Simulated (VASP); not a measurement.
Wanted: the native input for a VASP 6.6.1 run.

```
Task                   : single point
Functional             : PBE
Dispersion             : D3(BJ)
Potentials or basis    : VASP PAW PBE potentials, release 64 (W_sv, S)
Cutoff                 : 520 eV
k mesh                 : 12 × 12 × 4
Occupations            : gaussian, width 0.05 eV
Spin                   : no spin polarisation
Dipole correction      : no
Further INCAR settings : ALGO = Normal; EDIFF = 1e-06; NBANDS = 35
```

The structure of WS2 lies in POSCAR:

```
WS2
1.0
    3.1974200388      0.0000000000      0.0000000000
   -1.5987100194      2.7690469802      0.0000000000
    0.0000000000      0.0000000000     11.8139764434
W S
2 4
Direct
    0.3333333333      0.6666666667      0.2500000000
    0.6666666667      0.3333333333      0.7500000000
    0.3333333333      0.6666666667      0.6202873801
    0.6666666667      0.3333333333      0.1202873801
    0.3333333333      0.6666666667      0.8797126199
    0.6666666667      0.3333333333      0.3797126199
```

This cell differs from its parent crystal: ratio of the length along z to the lengths across it x 0.96, volume and fractional coordinates fixed.

These files were run (other wordings do the same):

INCAR

```
PREC = Accurate
ENCUT = 520
EDIFF = 1E-6
ISMEAR = 0
SIGMA = 0.05
LREAL = False
LASPH = True
NELM = 100
ALGO = Normal
ISIF = 2
LWAVE = False
LCHARG = True
GGA = PE
IVDW = 12
LELF = True
LVHAR = True
NBANDS = 35
```

KPOINTS

```
Automatic mesh
0
Gamma
  12 12 4
```

Potentials or basis: VASP PAW PBE potentials, release 64 (W_sv, S).

Launch:

```bash
$ cat potpaw_PBE.64/W_sv/POTCAR potpaw_PBE.64/S/POTCAR > POTCAR
$ mpirun -np 1 vasp_std > vasp.out
```

Results of the run:

```yaml
Pressure: 0.5 GPa
Largest_force: 0.498 eV/Å
Band_gap_on_the_k_mesh: 0.73 eV (least direct gap 1.58 eV)
Dispersion_energy_per_atom: -0.436 eV
```

Caveat: the stress differs along the axes, from -2 to 6 GPa; spin-orbit coupling is left out, which moves the levels of the heavy elements.

It took 2.9 min on 1 thread of Intel Xeon 8481C (shared host), peak memory 0.33 GiB.
